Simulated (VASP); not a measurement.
# BeS (Imm2) in VASP: single point with HSE06

Aim: the single point of BeS with HSE06.

Everything below comes from runs of VASP 6.6.1. Logs are shortened: lines on timing, memory, paths and dates and some standing lists are left out, and cuts for length are marked.

## (1) The cell of the first run

The structure is orthorhombic, space group Imm2 (No. 44). The conventional cell has a = 3.383 Å, b = 3.502 Å, c = 4.869 Å, α = 90.00°, β = 90.00°, γ = 90.00°. Within 2.8 Å of Be (site symmetry mm2) lie 4 S at 2.09 to 2.12 Å. S (site symmetry mm2) has 4 Be at 2.09 to 2.12 Å within 2.8 Å.

## (2) Single point, HSE06 (shear xy strain +3.5%)

File POSCAR:

```
BeS
1.0
    0.0422352201      2.4343066359      2.4343066359
    2.4343066359      0.0422352201      2.4343066359
    2.4765418560      2.4765418560      0.0000000000
Be S
1 1
Direct
    0.0016924672      0.0016924672     -0.0016924672
    0.2483075328      0.2483075328      0.2516924672
```

File INCAR.step1:

```
SYSTEM = BeS
  ALGO = Normal
  EDIFF = 1E-5
  ENCUT = 520
  GGA = PE
  ISIF = 2
  ISMEAR = 0
  LASPH = .True.
  LCHARG = .False.
  LREAL = .False.
  LWAVE = .True.
  NBANDS = 11
  NELM = 100
  PREC = Accurate
  SIGMA = 0.01
```

File INCAR.step2:

```
SYSTEM = BeS
  ALGO = Normal
  EDIFF = 1E-7
  ENCUT = 520
  GGA = PE
  HFSCREEN = 0.2079
  ISIF = 2
  ISMEAR = 0
  ISTART = 1
  LASPH = .True.
  LCHARG = .False.
  LHFCALC = .True.
  LREAL = .False.
  LWAVE = .False.
  NBANDS = 11
  NELM = 100
  PREC = Accurate
  PRECFOCK = Normal
  SIGMA = 0.01
```

File KPOINTS:

```
k-points
0
Gamma
  6 6 6
  0 0 0
```

Potentials or basis: VASP PAW PBE potentials, release 64 (Be, S).

The run is started by

```
$ cat potpaw_PBE.64/Be/POTCAR potpaw_PBE.64/S/POTCAR > POTCAR
$ cp INCAR.step1 INCAR
$ mpirun -np 1 vasp_std > vasp.out
$ cp INCAR.step2 INCAR
$ mpirun -np 1 vasp_std > vasp.out
```

OUTCAR:

```text
SYSTEM = BeS
   EDIFF = 1E-7
   ENCUT = 520
   GGA = PE
   HFSCREEN = 0.2079
   ISIF = 2
   ISMEAR = 0
   ISTART = 1
   LASPH = .True.
   LHFCALC = .True.
   LREAL = .False.
   NELM = 100
   PREC = Accurate
   PRECFOCK = Normal

 ion  position               nearest neighbor table
   1  0.002  0.002  0.998-   2 2.09   2 2.09   2 2.12   2 2.12
   2  0.248  0.248  0.252-   1 2.09   1 2.09   1 2.12   1 2.12

  LATTYP: Found a body centered orthorhombic cell.
 ALAT       =     3.3828998384
 B/A-ratio  =     1.0353126749
 C/A-ratio  =     1.4391833942

  Lattice vectors:

 A1 = (   2.4343066359,   0.0422352201,  -2.4343066359)
 A2 = (  -2.4343066359,  -0.0422352201,  -2.4343066359)
 A3 = (   0.0422352201,   2.4343066359,   2.4343066359)

Analysis of symmetry for initial positions (statically):
=====================================================================
 Subroutine PRICEL returns:
 Original cell was already a primitive cell.

 Routine SETGRP: Setting up the symmetry group for a
 body centered orthorhombic supercell.

 Subroutine GETGRP returns: Found  4 space group operations
 (whereof  4 operations were pure point group operations)
 out of a pool of  8 trial point group operations.

The static configuration has the point symmetry C_2v.

Analysis of symmetry for dynamics (positions and initial velocities):
=====================================================================
 Subroutine PRICEL returns:
 Original cell was already a primitive cell.

 Routine SETGRP: Setting up the symmetry group for a
 body centered orthorhombic supercell.

 Subroutine GETGRP returns: Found  4 space group operations
 (whereof  4 operations were pure point group operations)
 out of a pool of  8 trial point group operations.

The dynamic configuration has the point symmetry C_2v.

 Subroutine INISYM returns: Found  4 space group operations
 (whereof  4 operations are pure point group operations),
 and found     1 'primitive' translations

----------------------------------------------------------------------------------------

                                     Primitive cell

  volume of cell :      28.8420

  direct lattice vectors                    reciprocal lattice vectors
     0.042235220  2.434306636  2.434306636    -0.209023860  0.209023860  0.205397296
     2.434306636  0.042235220  2.434306636     0.209023860 -0.209023860  0.205397296
     2.476541856  2.476541856  0.000000000     0.201894427  0.201894427 -0.205397296

  length of vectors
     3.442888527  3.442888527  3.502359081     0.359958327  0.359958327  0.351725417

  position of ions in fractional coordinates (direct lattice)
     0.001692467  0.001692467  0.998307533
     0.248307533  0.248307533  0.251692467

  ion indices of the primitive-cell ions
   primitive index   ion index
                 1           1
                 2           2

----------------------------------------------------------------------------------------

 KPOINTS: k-points

Automatic generation of k-mesh.
 Grid dimensions read from file:
 generate k-points for:    6    6    6

 Generating k-lattice:

  Cartesian coordinates                     Fractional coordinates (reciprocal lattice)
    -0.034837310  0.034837310  0.034232883     0.166666667  0.000000000  0.000000000
     0.034837310 -0.034837310  0.034232883     0.000000000  0.166666667  0.000000000
     0.033649071  0.033649071 -0.034232883     0.000000000  0.000000000  0.166666667

  Length of vectors
     0.059993054  0.059993054  0.058620903

  Shift w.r.t. Gamma in fractional coordinates (k-lattice)
     0.000000000  0.000000000  0.000000000

 Subroutine IBZKPT returns following result:
 ===========================================

 Found     46 irreducible k-points:

 Following reciprocal coordinates:
            Coordinates               Weight
  0.000000  0.000000  0.000000      1.000000
  0.166667  0.000000  0.000000      4.000000
  0.333333  0.000000  0.000000      4.000000
  0.500000  0.000000  0.000000      2.000000
  0.166667  0.166667  0.000000      2.000000
  0.333333  0.166667  0.000000      4.000000
[... 16 lines left out ...]
 -0.166667  0.333333  0.166667      4.000000
  0.500000  0.500000  0.166667      4.000000
 [... further k-points ...]
   k-points           NKPTS =     46   k-points in BZ     NKDIM =    216   number of bands    NBANDS=     11
   number of dos      NEDOS =    301   number of ions     NIONS =      2
   total plane-waves  NPLWV =  21952
   dimension x,y,z NGX =    28 NGY =   28 NGZ =   28
   dimension x,y,z NGXF=    56 NGYF=   56 NGZF=   56
   ions per type =               1   1
   NGX,Y,Z   is equivalent  to a cutoff of  13.52, 13.52, 13.29 a.u.
   NGXF,Y,Z  is equivalent  to a cutoff of  27.04, 27.04, 26.58 a.u.
 SYSTEM =  BeS
   PREC   = accura    normal or accurate (medium, high low for compatibility)
   ISTART =      1    job   : 0-new  1-cont  2-samecut
   ICHARG =      0    charge: 1-file 2-atom 10-const
   ISPIN  =      1    spin polarized calculation?
   LNONCOLLINEAR =      F non collinear calculations
   LSORBIT =      F    spin-orbit coupling
   LASPH  =      T    aspherical Exc in radial PAW
   ENCUT  =  520.0 eV  38.22 Ry    6.18 a.u.   6.40  6.40  6.51*2*pi/ulx,y,z
   NELM   =    100;   NELMIN=  2; NELMDL=  0     # of ELM steps
   EDIFF  = 0.1E-06   stopping-criterion for ELM
   LREAL  =      F    real-space projection
   EDIFFG = 0.1E-05   stopping-criterion for IOM
   NSW    =      0    number of steps for IOM
   IBRION =     -1    ionic relax: 0-MD 1-quasi-New 2-CG
   NFREE  =      0    steps in history (QN), initial steepest desc. (CG)
   ISIF   =      2    stress and relaxation
   ISYM   =      3    0-nonsym 1-usesym 2-fastsym
   POTIM  = 0.5000    time-step for ionic-motion
   TEBEG  =    0.0;   TEEND  =   0.0 temperature during run
   PSTRESS=    0.0 pullay stress
   NELECT =       8.0000    total number of electrons
   NUPDOWN=      -1.0000    fix difference up-down
   EMIN   =  10.00;   EMAX   =-10.00  energy-range for DOS
   EFERMI =   0.00;   METHOD = LEGACY
   ISMEAR =     0;   SIGMA  =   0.01  broadening in eV -4-tet -1-fermi 0-gaus
   EFERMI_NEDOS =   21; number of points for ismear=-14 and -15
   IALGO  =     38    algorithm
   IMIX   =      1    mixing-type and parameters
     AMIX     =   0.40;   BMIX     =  1.00
     AMIX_MAG =   1.60;   BMIX_MAG =  1.00
  volume/ion in A,a.u.               =      14.42        97.32
  Fermi-wavevector in a.u.,A,eV,Ry     =   1.067652  2.017570 15.509025  1.139881
  Thomas-Fermi vector in A             =   2.203275
   LORBIT       =      0    0 simple, 1 ext, 2 COOP (PROOUT), +10 PAW based schemes
   GGA     = PE    functional components
   LHFCALC =     T    Hartree Fock is set to
   PRECFOCK=normal    Normal, Fast or Accurate (Low or Medium for compatibility)
   ENCUT4O =  -1.0   cutoff for four orbital integrals eV
   NKREDX  =     1    reduce k-point grid by
   NKREDY  =     1    reduce k-point grid by
   NKREDZ  =     1    reduce k-point grid by
   AEXX    =    0.2500 exact exchange contribution
   HFSCREEN=    0.2079 screening length (either q_TF or 0.3 A-1)
   HFSCREENC=   0.2079 screening length for correlation (either q_TF or 0.3 A-1)
   ENCUTFOCK=  -1.0 apply spherical cutoff to Coloumb kernel
   IVDW    =     0    specifies the selected vdW correction
   LEPSILON=     F    determine dielectric tensor
   LRPA    =     F    only Hartree local field effects (RPA)
 non-spin polarized calculation
 Gauss-broadening in eV      SIGMA  =   0.01
  energy-cutoff  :      520.00
  volume of cell :       28.84
 maximum number of plane-waves:       790
 NGX is ok and might be reduce to    28
  NGX = 20; NGY = 20; NGZ = 20

 number of electron       8.0000000 magnetization

 Free energy of the ion-electron system (eV)
  ---------------------------------------------------
  ext. energy  EPLUGINS =         0.00000000
  ---------------------------------------------------
  free energy    TOTEN  =       -11.37814878 eV

  energy without entropy =      -11.37814878  energy(sigma->0) =      -11.37814878

 E-fermi :   3.6839     XC(G=0):  -8.0518

 val. band max:        3.5397018101   @ k =   0.0000   0.0000   0.0000
 cond. band min:       7.4445421240   @ k =   0.5000   0.5000   0.0000
 fundamental gap:      3.9048403140
 Fermi energy:         3.6839018114

 k-point     1 :       0.0000    0.0000    0.0000
  band No.  band energies     occupation
      1     -11.6000      2.00000
      2       3.2862      2.00000
      3       3.3978      2.00000
      4       3.5397      2.00000
      5       9.9869      0.00000
      6      10.0388      0.00000
      7      10.5233      0.00000
      8      10.6644      0.00000
      9      17.6502      0.00000
     10      17.6707      0.00000
     11      19.5993      0.00000

 k-point     2 :       0.1667    0.0000    0.0000
  band No.  band energies     occupation
      1     -11.2503      2.00000
      2       1.4861      2.00000
      3       2.9407      2.00000
      4       3.0688      2.00000
      5       9.9837      0.00000
      6      10.6730      0.00000
      7      10.9905      0.00000
      8      12.6842      0.00000
      9      16.5165      0.00000
     10      16.6841      0.00000
     11      19.2411      0.00000

 k-point     3 :       0.3333    0.0000    0.0000
  band No.  band energies     occupation
      1     -10.3738      2.00000
      2      -1.4757      2.00000
      3       2.4005      2.00000
      4       2.4790      2.00000
      5       9.8830      0.00000
      6      11.1301      0.00000
      7      11.3479      0.00000
      8      15.1433      0.00000
      9      17.2293      0.00000
     10      17.6505      0.00000
     11      18.9707      0.00000
[... 267 lines left out ...]
 k-point    23 :      -0.1667    0.3333    0.1667
  band No.  band energies     occupation
      1      -9.7369      2.00000
      2      -1.4140      2.00000
      3       0.2357      2.00000
      4       1.3456      2.00000
      5      10.1816      0.00000
      6      11.4470      0.00000
      7      12.2759      0.00000
      8      15.0325      0.00000
      9      17.4579      0.00000
     10      19.8911      0.00000
     11      22.1460      0.00000

 k-point    24 :       0.5000    0.5000    0.1667
  band No.  band energies     occupation
      1      -9.4620      2.00000
      2      -1.7302      2.00000
      3      -0.1191      2.00000
      4       1.1374      2.00000
      5       8.6173      0.00000
      6      10.5284      0.00000
      7      15.6771      0.00000
      8      15.7572      0.00000
      9      19.2487      0.00000
     10      20.3453      0.00000
     11      21.5718      0.00000

 [... further k-points ...]

------------------------ aborting loop because EDIFF is reached ----------------------------------------

  FORCE on cell =-STRESS in cart. coord.  units (eV):
  Direction    XX          YY          ZZ          XY          YZ          ZX
  --------------------------------------------------------------------------------------
  -------------------------------------------------------------------------------------
  Total       -0.1686228     -0.1686228     -0.1902945     -0.5398509      0.0000000      0.0000000
  in kB       -9.3670293     -9.3670293    -10.5708936    -29.9888176      0.0000000      0.0000000
  external PRESSURE =      -9.7683174 kB  Pullay stress =       0.0000000 kB

 VOLUME and BASIS-vectors are now :
 -----------------------------------------------------------------------------
  energy-cutoff  :      520.00
  volume of cell :       28.84
      direct lattice vectors                 reciprocal lattice vectors
     0.042235220  2.434306636  2.434306636    -0.209023860  0.209023860  0.205397296
     2.434306636  0.042235220  2.434306636     0.209023860 -0.209023860  0.205397296
     2.476541856  2.476541856  0.000000000     0.201894427  0.201894427 -0.205397296

 POSITION                                       TOTAL-FORCE (eV/Angst)
 -----------------------------------------------------------------------------------
      2.47654      2.47654      0.00824         0.000000      0.000000      0.000548
      1.23827      1.23827      1.20891        -0.000000     -0.000000     -0.000548
 -----------------------------------------------------------------------------------
    total drift:                                0.000000      0.000000     -0.000016

  FREE ENERGIE OF THE ION-ELECTRON SYSTEM (eV)
  ---------------------------------------------------
  free  energy   TOTEN  =       -11.3781487801 eV

  energy  without entropy=      -11.3781487801  energy(sigma->0) =      -11.37814878
```

Wall time 24 min (1 thread of Intel Xeon Platinum 8259CL at 2.50GHz (Skylake/Cascade Lake), shared host); peak memory 0.27 GiB.

What came out:

```yaml
Free_energy: -11.3781 eV
Pressure: -1.0 GPa
Band_gap_on_the_k_mesh: 3.90 eV (least direct gap 6.45 eV)
```

Caveat: the cell differs from its parent crystal (shear xy strain +3.5%); the PAW data sets were made with another functional, which shifts forces and pressure a little.
